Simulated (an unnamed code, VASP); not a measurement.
**In3Se: VASP beside the unnamed code**

```
In Se
1.0
     4.79373   -0.00104    0.00355
    -0.00104    4.80272   -0.01677
     0.00355   -0.01677    4.77429
In Se
3 1
Direct
  0.99830 0.50594 0.49040
  0.49168 0.99627 0.49233
  0.49981 0.49805 0.99648
  0.99399 0.99647 0.98962
```

Change from the starting cell: all atoms moved at random (sigma 0.04 Å), cell strained at random (1 %).

Alike in both runs: task single point; functional PBEsol; k mesh 6 × 6 × 6; occupations gaussian, width 0.1 eV; no spin polarisation.

|  | VASP | unnamed code |
| --- | --- | --- |
| version | VASP 6.6.1 | unnamed code |
| potentials or method | VASP PAW PBE potentials, release 64 (In_d, Se), cutoff 520 eV | scalar-relativistic, plane waves, PAW |
| valence electrons in the cell | 45 | 55 |

|  | VASP | unnamed code | unnamed code less VASP |
| --- | --- | --- | --- |
| gap on the k mesh at the Fermi level (eV) | none | none | - |
| pressure (GPa) | -2.7 | -2.7 | +0.02 |
| rms of the force components (eV/Å) | 0.029 | 0.030 | 0.0000 |

VASP's potentials were made for PBE, not for PBEsol. Atom by atom the forces differ by 0.000 eV/Å (rms over components). A gap of «none» marks a metal or a gap that the smearing closes. VASP's potentials hold 45 valence electrons a cell and the unnamed code's 55, so a difference there can come from the potentials and not from the codes.

Cost of the runs:

- unnamed code: 35 s of wall time on 1 thread of an Arm Neoverse V2, started by `dft run input.yaml --threads 1 --pin off --max-ram 2560MiB --backend cpu --events-out ev --progress --plain --runs-dir out`.

Each time is that of a single run on a host shared with other jobs, which can slow it. A run may also have computed things that aren't shown. The unnamed code was a development build.
